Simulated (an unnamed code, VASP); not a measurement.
# Two plane-wave programs on LiCl

```
CELL_PARAMETERS angstrom
0.00000 2.57581 2.57581
2.57581 0.00000 2.57581
2.57581 2.57581 0.00000
ATOMIC_POSITIONS crystal
Li 0.00000 0.00000 0.00000
Cl 0.50000 0.50000 0.50000
```

Alike in both runs: functional PBE; k mesh 8 × 8 × 8; occupations gaussian, width 0.02 eV; no spin polarisation.

The unnamed code relaxed the structure, and its values are those at the end. VASP's run is a single point on that final structure, the one shown.

```csv
,VASP,unnamed code
version,VASP 6.6.1,unnamed code
potentials or method,"VASP PAW PBE potentials, release 64 (Li_sv, Cl), cutoff 750 eV","scalar-relativistic, plane waves, PAW"
valence electrons in the cell,10,10
```

|  | VASP | unnamed code | unnamed code less VASP |
| --- | --- | --- | --- |
| gap on the k mesh at the Fermi level (eV) | 6.26 | 6.26 | -0.005 |
| least direct gap on the mesh (eV) | 6.26 | 6.26 | -0.005 |
| pressure (GPa) | -0.1 | 0.0 | +0.08 |

Time and hardware:

|  | unnamed code | VASP |
| --- | --- | --- |
| wall time | 4.1 s | not given |
| run on | 1 thread | 1 core |
| processor | Arm Neoverse V2 | Intel Xeon Platinum 8375C (Ice Lake) |
| launch command | `dft run input.yaml --threads 1 --pin off --max-ram 2560MiB --backend cpu --events-out ev --progress --plain --runs-dir out` | `mpirun -np 1 vasp_std > vasp.out` |

Each run was timed once on a shared host, so it is rough. The unnamed code's time covers its whole relaxation, of 5 steps. The unnamed code was a development build. These times show the scale of the cost.
